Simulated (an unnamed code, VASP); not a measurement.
**RbCl in VASP and in the unnamed code**

```
Rb Cl
1.0
     0.00000    3.25203    3.25203
     3.25203    0.00000    3.25203
     3.25203    3.25203    0.00000
Rb Cl
1 1
Direct
  0.00000 0.00000 0.00000
  0.50000 0.50000 0.50000
```

Change from the starting cell: volume scaled by 0.98, PAW files.

Alike in both runs: task electric field gradients; functional PBEsol; k mesh 7 × 7 × 7; occupations fermi-dirac, width 0.02 eV; no spin polarisation.

```csv
,VASP,unnamed code
version,VASP 6.6.1,unnamed code
potentials or method,"VASP PAW PBE potentials, release 64 (Rb_sv, Cl)","PAW with the unnamed code's default frozen-core files, scalar-relativistic"
plane-wave cutoff (eV),400,420
valence electrons in the cell,16,16
```

```csv
,VASP,unnamed code,unnamed code less VASP
gap on the k mesh at the Fermi level (eV),4.95,4.95,+0.004
pressure (GPa),0.3,0.3,-0.03
```

VASP's potentials were made for PBE, not for PBEsol.

How long it took:

- unnamed code: 2.4 s of wall time on 1 thread of an Arm Neoverse V2, started by `dft run input.yaml --threads 1 --pin off --max-ram 3072MiB --backend cpu --events-out ev --progress --plain --runs-dir out`.

Each run was timed once on a shared host, so it is rough. A run may also have computed things that aren't shown. The unnamed code was a development build.
